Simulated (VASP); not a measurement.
# HgTe (F-43m) in VASP: a series of runs

The runs below take HgTe through elastic constants, vibrations by perturbation theory, with PBEsol.

Program: VASP 6.6.1. These are calculated values, not measurements. Logs are shortened: lines on timing, memory, paths and dates and some standing lists are left out, and cuts for length are marked.

### Step 1. The cell of the first run

The structure is cubic, space group F-43m (No. 216). Conventional cell: a = 6.429 Å, b = 6.429 Å, c = 6.429 Å, α = 90.00°, β = 90.00°, γ = 90.00°. Hg (site symmetry -43m) has 4 Te at 2.78 Å within 3.7 Å. Within 3.7 Å of Te (site symmetry -43m) lie 4 Hg at 2.78 Å.

### Step 2. Elastic constants, PBEsol

Input file INCAR:

```
SYSTEM = HgTe
PREC = Accurate ; ENCUT = 600
EDIFF = 1E-8 ; ISMEAR = -1
SIGMA = 0.05 ; LREAL = .FALSE.
LASPH = .TRUE. ; NELM = 80
ALGO = Normal ; ISIF = 3
LWAVE = .FALSE. ; LCHARG = .TRUE.
GGA = PS ; IBRION = 6
NFREE = 2 ; POTIM = 0.015
NSW = 1
```

Input file KPOINTS:

```
regular mesh
0
G
  6 6 6
  0 0 0
```

Input file POSCAR:

```
HgTe
1.0
    0.0000000000      3.2145000000      3.2145000000
    3.2145000000      0.0000000000      3.2145000000
    3.2145000000      3.2145000000      0.0000000000
Hg Te
1 1
Direct
    0.0000000000      0.0000000000      0.0000000000
    0.7500000000      0.7500000000      0.7500000000
```

Potentials or basis: VASP PAW PBE potentials, release 64 (Hg, Te).

The run is started by

```sh
> cat potpaw_PBE.64/Hg/POTCAR potpaw_PBE.64/Te/POTCAR > POTCAR
> mpirun -np 1 vasp_std > vasp.out
```

OUTCAR:

```text
SYSTEM = HgTe
   PREC = Accurate
   ENCUT = 600
   EDIFF = 1E-8
   ISMEAR = -1
   LREAL = .FALSE.
   LASPH = .TRUE.
   NELM = 80
   ISIF = 3
   GGA = PS
   IBRION = 6
   NFREE = 2
   POTIM = 0.015
   NSW = 1

 ion  position               nearest neighbor table
   1  0.000  0.000  0.000-   2 2.78   2 2.78   2 2.78   2 2.78
   2  0.750  0.750  0.750-   1 2.78   1 2.78   1 2.78   1 2.78

  LATTYP: Found a face centered cubic cell.
 ALAT       =     6.4290000000

  Lattice vectors:

 A1 = (   0.0000000000,   3.2145000000,   3.2145000000)
 A2 = (   3.2145000000,   0.0000000000,   3.2145000000)
 A3 = (   3.2145000000,   3.2145000000,   0.0000000000)

Analysis of symmetry for initial positions (statically):
=====================================================================
 Subroutine PRICEL returns:
 Original cell was already a primitive cell.

 Routine SETGRP: Setting up the symmetry group for a
 face centered cubic supercell.

 Subroutine GETGRP returns: Found 24 space group operations
 (whereof 24 operations were pure point group operations)
 out of a pool of 48 trial point group operations.

The static configuration has the point symmetry T_d .

Analysis of symmetry for dynamics (positions and initial velocities):
=====================================================================
 Subroutine PRICEL returns:
 Original cell was already a primitive cell.

 Routine SETGRP: Setting up the symmetry group for a
 face centered cubic supercell.

 Subroutine GETGRP returns: Found 24 space group operations
 (whereof 24 operations were pure point group operations)
 out of a pool of 48 trial point group operations.

The dynamic configuration has the point symmetry T_d .

 Subroutine INISYM returns: Found 24 space group operations
 (whereof 24 operations are pure point group operations),
 and found     1 'primitive' translations

[... 346 lines left out ...]
     13       7.2905      0.00000
[... 354 lines left out ...]
  band No.  band energies     occupation
      1      -8.3583      2.00000
      2      -4.1700      2.00000
      3      -4.1196      2.00000
      4      -3.8304      2.00000
      5      -3.7341      2.00000
      6      -3.4973      2.00000
      7      -2.2515      2.00000
      8       1.0263      2.00000
      9       1.7253      2.00000
     10       4.9425      0.00000
     11       7.4780      0.00000
     12       8.8191      0.00000
     13       9.4085      0.00000

 [... further k-points ...]
[... 5 lines left out ...]
  --------------------------------------------------------------------------------------
  -------------------------------------------------------------------------------------
  Total        0.8160049      0.8179152      0.8179152      0.0000000     -0.0958405      0.0000000
  in kB       19.6803604     19.7264346     19.7264346      0.0000000     -2.3114759      0.0000000
  external PRESSURE =      19.7110765 kB  Pullay stress =       0.0000000 kB
[... 17 lines left out ...]
  FREE ENERGIE OF THE ION-ELECTRON SYSTEM (eV)
  ---------------------------------------------------
  free  energy   TOTEN  =        -4.3476221022 eV

  energy  without entropy=       -4.3466793328  energy(sigma->0) =       -4.34715072

 INTERNAL STRAIN TENSORS FROM STRAINED CELLS
 ============================================

 INTERNAL STRAIN TENSOR FOR ION    1 for displacements in x,y,z  (eV/Angst):
          X           Y           Z          XY          YZ          ZX
  --------------------------------------------------------------------------------
  x    -0.00000     0.00000    -0.00000     0.00000    -6.40504     0.00000
  y     0.00000     0.00000    -0.00000    -0.00000    -0.00000    -6.40509
  z    -0.00000     0.00000     0.00000    -6.40519    -0.00000     0.00000

 INTERNAL STRAIN TENSORS FROM DISPLACED ATOMS
 ============================================

 INTERNAL STRAIN TENSOR FOR ION    1 for displacements in x,y,z  (eV/Angst):
          X           Y           Z          XY          YZ          ZX
  --------------------------------------------------------------------------------
  x     0.00000    -0.00000    -0.00000     0.00000    -6.38507     0.00000
  y    -0.00000    -0.00000    -0.00000     0.00000     0.00000    -6.38507
  z    -0.00000    -0.00000     0.00000    -6.38507     0.00000     0.00000

 INTERNAL STRAIN TENSOR FOR ION    2 for displacements in x,y,z  (eV/Angst):
          X           Y           Z          XY          YZ          ZX
  --------------------------------------------------------------------------------
  x     0.00000     0.00000     0.00000     0.00000     6.40236     0.00000
  y     0.00000     0.00000     0.00000     0.00000     0.00000     6.40236
  z     0.00000     0.00000     0.00000     6.40236     0.00000     0.00000

 Eigenvectors and eigenvalues of the dynamical matrix
 ----------------------------------------------------

   1 f  =    3.604113 THz    22.645309 2PiTHz  120.220267 cm-1    14.905407 meV
             X         Y         Z           dx          dy          dz
      0.000000  0.000000  0.000000    -0.623544    0.000000   -0.000000
      4.821750  4.821750  4.821750     0.781788    0.000000   -0.000000
[... 21 lines left out ...]
   6 f/i=    0.000029 THz     0.000183 2PiTHz    0.000973 cm-1     0.000121 meV
             X         Y         Z           dx          dy          dz
      0.000000  0.000000  0.000000    -0.156067    0.761159    0.086442
      4.821750  4.821750  4.821750    -0.124477    0.607091    0.068945

--------------------------------------------------------------------------------------------------------

 ELASTIC MODULI CONTR FROM IONIC RELAXATION (kBar)
 Direction    XX          YY          ZZ          XY          YZ          ZX
 --------------------------------------------------------------------------------
 XX          -0.0000     -0.0000      0.0000     -0.0000      0.0000     -0.0000
 YY          -0.0000     -0.0000     -0.0000     -0.0000     -0.0000     -0.0000
 ZZ           0.0000     -0.0000     -0.0000      0.0000     -0.0000     -0.0000
 XY          -0.0000     -0.0000      0.0000   -237.8569      0.0000      0.0000
 YZ           0.0000     -0.0000     -0.0000      0.0000   -237.8569      0.0000
 ZX          -0.0000     -0.0000     -0.0000      0.0000      0.0000   -237.8569
 --------------------------------------------------------------------------------

 TOTAL ELASTIC MODULI (kBar)
 Direction    XX          YY          ZZ          XY          YZ          ZX
 --------------------------------------------------------------------------------
 XX         591.0227    454.0141    454.0141     -0.0000      0.0000     -0.0000
 YY         454.0141    591.0227    454.0141      0.0000      0.0000     -0.0000
 ZZ         454.0141    454.0141    591.0227      0.0000      0.0000     -0.0000
 XY          -0.0000      0.0000      0.0000    193.6965      0.0000     -0.0000
 YZ           0.0000      0.0000      0.0000      0.0000    193.6965     -0.0000
 ZX          -0.0000     -0.0000     -0.0000     -0.0000     -0.0000    193.6965
 --------------------------------------------------------------------------------
```

stdout:

```text
POSCAR found type information on POSCAR HgTe
 POSCAR found :  2 types and       2 ions
 scaLAPACK will be used
 -----------------------------------------------------------------------------
|                                                                             |
|                                                                             |
|     You enforced a specific xc type in the INCAR file but a different       |
|     I HOPE YOU KNOW WHAT YOU ARE DOING!                                     |
|                                                                             |
[... 33 lines left out ...]
 Finite differences progress:
 bond charge predicted
 Finite differences progress:
 bond charge predicted
 Finite differences progress:
 bond charge predicted
 Finite differences progress:
 bond charge predicted
 Finite differences progress:
 bond charge predicted
 Finite differences progress:
```

Wall time 15 min (1 thread of Intel Xeon 8259CL, shared host); peak memory 0.3 GiB.

What came out:

| Item | Value |
| --- | --- |
| Elastic constants C11, C12, C44 | 61, 47, 19 GPa |
| Voigt bulk modulus | 52 GPa |
| Highest phonon frequency at Γ, LO-TO splitting left out | 120 cm⁻¹ |

Phonon frequencies in cm⁻¹ (negative: imaginary):
```
              q point        frequencies
(0.000, 0.000, 0.000)  0 0 0 120 120 120
```

Elastic tensor in Voigt notation (GPa, in the Cartesian axes of the cell as first typed):
```
61 47 47  0  0  0
47 61 47  0  0  0
47 47 61  0  0  0
 0  0  0 19  0  0
 0  0  0  0 19  0
 0  0  0  0  0 19
```

Clamped-ion elastic tensor (GPa):
```
61 47 47  0  0  0
47 61 47  0  0  0
47 47 61  0  0  0
 0  0  0 43  0  0
 0  0  0  0 43  0
 0  0  0  0  0 43
```

Pressure term: the cell is under a pressure of 2.0 GPa, the mean of the first three numbers on the first "in kB" line of OUTCAR. That line isn't among those quoted here. By the convention of its IBRION = 6 tables, VASP leaves the pressure out of the nine constants of the upper-left block (C11, C12, …, C33). The slopes of stress against strain, which give the moduli and decide stability, include it. So 2.0 GPa was added to those nine, and the others, such as C44, are unchanged. That makes C11 61 GPa in place of 59, and the Voigt bulk modulus 52 GPa in place of 50. The table in the OUTCAR excerpt is as VASP printed it.

Caveat: the cell is under stress, which shifts elastic constants; the PAW data sets were made with another functional, which shifts forces and pressure a little; spin-orbit coupling is left out, which moves the levels of the heavy elements.

### Step 3. Vibrations by perturbation theory, PBEsol

Input file INCAR:

```
ALGO     = Normal         # electronic algorithm
EDIFF    = 1E-8           # SCF threshold, eV
ENCUT    = 520            # plane-wave cutoff, eV
GGA      = PS             # functional
IBRION   = 8              # ionic algorithm
ISIF     = 2              # what is computed and relaxed
ISMEAR   = -1             # smearing method
LASPH    = T              # aspherical terms in the spheres
LCHARG   = T              # write CHGCAR
LREAL    = F              # projectors in reciprocal space
LWAVE    = F              # write WAVECAR
NELM     = 100            # most SCF steps
NSW      = 1              # ionic steps
PREC     = Accurate       # precision mode
SIGMA    = 0.05           # smearing width, eV
```

Input file KPOINTS:

```
k-points
0
Gamma
  6 6 6
```

POSCAR is that of step 2.

Potentials or basis: VASP PAW PBE potentials, release 64 (Hg, Te).

The run is started by

```sh
> cat potpaw_PBE.64/Hg/POTCAR potpaw_PBE.64/Te/POTCAR > POTCAR
> mpirun -np 1 vasp_std > vasp.out
```

OUTCAR:

```text
EDIFF = 1E-8
   ENCUT = 520
   GGA = PS
   IBRION = 8
   ISIF = 2
   ISMEAR = -1
   LASPH = T
   LREAL = F
   NELM = 100
   NSW = 1
   PREC = Accurate

 ion  position               nearest neighbor table
   1  0.000  0.000  0.000-   2 2.78   2 2.78   2 2.78   2 2.78
   2  0.750  0.750  0.750-   1 2.78   1 2.78   1 2.78   1 2.78

  LATTYP: Found a face centered cubic cell.
 ALAT       =     6.4290000000

  Lattice vectors:

 A1 = (   0.0000000000,   3.2145000000,   3.2145000000)
 A2 = (   3.2145000000,   0.0000000000,   3.2145000000)
[... 499 lines left out ...]
  1X    -4.148827    0.000000    0.000000    4.148827    0.000000    0.000000
  1Y     0.000000   -4.148827    0.000000    0.000000    4.148827    0.000000
  1Z     0.000000    0.000000   -4.148827    0.000000    0.000000    4.148827
  2X     4.147704    0.000000    0.000000   -4.147704    0.000000    0.000000
  2Y     0.000000    4.147704    0.000000    0.000000   -4.147704    0.000000
  2Z     0.000000    0.000000    4.147704    0.000000    0.000000   -4.147704

 Eigenvectors and eigenvalues of the dynamical matrix
 ----------------------------------------------------

   1 f  =    3.605456 THz    22.653746 2PiTHz  120.265053 cm-1    14.910959 meV
             X         Y         Z           dx          dy          dz
      0.000000  0.000000  0.000000     0.574861    0.239494   -0.032259
      4.821750  4.821750  4.821750    -0.720665   -0.300238    0.040441
[... 21 lines left out ...]
   6 f/i=    0.000238 THz     0.001495 2PiTHz    0.007936 cm-1     0.000984 meV
             X         Y         Z           dx          dy          dz
      0.000000  0.000000  0.000000    -0.700203    0.341668   -0.064150
      4.821750  4.821750  4.821750    -0.558539    0.272542   -0.051171

--------------------------------------------------------------------------------------------------------

 ELASTIC MODULI CONTR FROM IONIC RELAXATION (kBar)
 Direction    XX          YY          ZZ          XY          YZ          ZX
 --------------------------------------------------------------------------------
 XX          -0.0000     -0.0000     -0.0000      0.0000      0.0000     -0.0000
 YY          -0.0000     -0.0000     -0.0000      0.0000      0.0000      0.0000
 ZZ          -0.0000     -0.0000     -0.0000      0.0000      0.0000     -0.0000
 XY           0.0000      0.0000      0.0000   -223.5834      0.0000      0.0000
 YZ           0.0000      0.0000      0.0000      0.0000   -223.5834      0.0000
 ZX          -0.0000      0.0000     -0.0000      0.0000      0.0000   -223.5834
 --------------------------------------------------------------------------------
```

stdout:

```text
POSCAR found type information on POSCAR HgTe
 POSCAR found :  2 types and       2 ions
 scaLAPACK will be used
 -----------------------------------------------------------------------------
|                                                                             |
|                                                                             |
|     You enforced a specific xc type in the INCAR file but a different       |
|     I HOPE YOU KNOW WHAT YOU ARE DOING!                                     |
|                                                                             |
 -----------------------------------------------------------------------------

 LDA part: xc-table for (Slater+PW92), standard interpolation
 POSCAR, INCAR and KPOINTS ok, starting setup
 FFT: planning ... GRIDC
 FFT: planning ... GRID_SOFT
 FFT: planning ... GRID
 WAVECAR not read
 entering main loop
 Linear response reoptimize wavefunctions to high precision
 Linear response DOF=           2
 Linear response progress:
 first order change of Fermi-energy  -0.12162E-03
 force on displaced ion       1 direction 1 :  -4.149   0.000   0.000
 Linear response progress:
 first order change of Fermi-energy   0.48452E-03
 force on displaced ion       2 direction 1 :  -4.148   0.000   0.000
 Linear response finished
```

Wall time 3.5 min (1 thread of Intel Xeon 8259CL, shared host); peak memory 0.3 GiB.

Results:

```yaml
Highest_phonon_frequency_at_Γ_LO-TO_splitting_left_out: 120 cm⁻¹
```

Phonon frequencies in cm⁻¹ (negative: imaginary):
```csv
q point,frequencies
"(0.000, 0.000, 0.000)",0 0 0 120 120 120
```

Caveat: the cell stands under pressure or tension, which shifts response properties; the PAW data sets were made with another functional, which shifts forces and pressure a little; spin-orbit coupling is left out, which moves the levels of the heavy elements.
